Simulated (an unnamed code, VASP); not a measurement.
**One calculation of Cd, two programs**

File INCAR:

```
ALGO     = Normal         # electronic algorithm
EDIFF    = 1E-6           # SCF threshold, eV
ENCUT    = 520            # plane-wave cutoff, eV
GGA      = PS             # functional
ISIF     = 2              # what is computed and relaxed
ISMEAR   = -1             # smearing method
LASPH    = T              # aspherical terms in the spheres
LCHARG   = F              # write CHGCAR
LREAL    = F              # projectors in reciprocal space
LWAVE    = F              # write WAVECAR
NBANDS   = 19             # bands
NELM     = 80             # most SCF steps
PREC     = Accurate       # precision mode
SIGMA    = 0.05           # smearing width, eV
```

File KPOINTS:

```
k-points
0
Gamma
  14 14 7
```

Contents of POSCAR:

```
Cd
1.0
    2.9788725081      0.0000000000      0.0000000000
   -1.4894362540      2.5797792666      0.0000000000
    0.0000000000      0.0000000000      5.4491205000
Cd
2
Direct
    0.3333333333      0.6666666667      0.2500000000
    0.6666666667      0.3333333333      0.7500000000
```

Input for the unnamed code:

```yaml
crystal:
  lattice:
    - [2.9788725081, 0.0, 0.0]
    - [-1.489436254, 2.5797792666, 0.0]
    - [0.0, 0.0, 5.4491205]
  atoms:
    - { symbol: Cd, position: [0.3333333333, 0.6666666667, 0.25] }
    - { symbol: Cd, position: [0.6666666667, 0.3333333333, 0.75] }
kpoints:
  mp_grid: { grid: [14, 14, 7] }
  band_path:
    path:
      - [0.0, 0.0, 0.0]
      - [0.5, 0.0, 0.0]
      - [0.3333333333, 0.3333333333, 0.0]
      - [0.0, 0.0, 0.0]
      - [0.0, 0.0, 0.5]
      - [0.5, 0.0, 0.5]
      - [0.3333333333, 0.3333333333, 0.5]
      - [0.0, 0.0, 0.5]
      - [0.5, 0.0, 0.5]
    npoints: 5
scf:
  occupations: { method: fermi_dirac, width: 0.05 }
hamiltonian:
  xc: pbesol
  pseudopotentials: { kind: all_electron, lapw: { basis_error: 0.00025 } }
output:
  forces: true
  stress: true
  eigenvalues: true
```

Change from the starting cell: zz strain of -3 %.

Alike in both runs: task single point; functional PBEsol; k mesh 14 × 14 × 7; occupations fermi-dirac, width 0.05 eV; no spin polarisation.

|  | VASP | unnamed code |
| --- | --- | --- |
| version | VASP 6.6.1 | unnamed code |
| potentials or method | VASP PAW PBE potentials, release 64 (Cd), cutoff 520 eV | all-electron LAPW, scalar-relativistic |

|  | VASP | unnamed code | unnamed code less VASP |
| --- | --- | --- | --- |
| pressure (GPa) | 0.2 | -0.2 | -0.38 |
| traceless stress, the component that is largest in VASP (GPa) | -0.28 | -0.14 | +0.140 |

VASP's potentials were made for PBE, not for PBEsol. The unnamed code ran all-electron here, and VASP with PAW potentials.

How long it took:

- unnamed code: 13 s of wall time on 1 thread of an Intel Xeon 6975P-C (Granite Rapids), started by `dft run input.yaml --threads 1 --pin off --max-ram 3072MiB --backend cpu --events-out ev --progress --plain --runs-dir out`.

Each run was timed once on a shared host, so it is rough. A time includes anything else that the run computed. The unnamed code was a development build.
